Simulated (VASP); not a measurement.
Input of a VASP 6.6.1 run:

The input INCAR:

```
PREC = Accurate
ENCUT = 520
EDIFF = 1E-7
ISMEAR = 0
SIGMA = 0.15
LREAL = False
LASPH = True
NELM = 60
ALGO = Normal
ISIF = 2
LWAVE = False
LCHARG = True
GGA = PS
LELF = True
LVHAR = True
NBANDS = 24
```

File KPOINTS:

```
regular mesh
0
Gamma
  18 18 8
```

The input POSCAR:

```
TaN
1.0
    3.3302205552      0.0000000000      0.0000000000
   -1.6651102776      2.8840556010      0.0000000000
    0.0000000000      0.0000000000      5.9567655071
Ta N
2 2
Direct
    0.3333333333      0.6666666667      0.0301041378
    0.6666666667      0.3333333333      0.5301041378
    0.3333333333      0.6666666667      0.3548958622
    0.6666666667      0.3333333333      0.8548958622
```

Potentials or basis: VASP PAW PBE potentials, release 64 (Ta_pv, N).

Launch:

```console
$ cat potpaw_PBE.64/Ta_pv/POTCAR potpaw_PBE.64/N/POTCAR > POTCAR
$ mpirun -np 1 vasp_std > vasp.out
```

Question: Estimate the largest force.

Answer: 1.234 eV/Å.

Question: Estimate the pressure.

Answer: -18.7 GPa.

Question: What does it give for the band gap on the k mesh?

Answer: Zero (bands 16 and 17 overlap by 0.61 eV).

Stress tensor (GPa, compression positive):
```
-25.09   0.00   0.00
  0.00 -25.09   0.00
  0.00   0.00  -6.06
```

Caveat: the stress differs along the axes, from -25 to -6 GPa; the PAW data sets were made with another functional, which shifts forces and pressure a little; spin-orbit coupling is left out, which moves the levels of the heavy elements.

Cost: the PBEsol single point behind this (4 atoms in its input) needed 1.9 min on one MPI rank of Intel Xeon 6975P-C (Granite Rapids). The host was shared, so the time is rough.
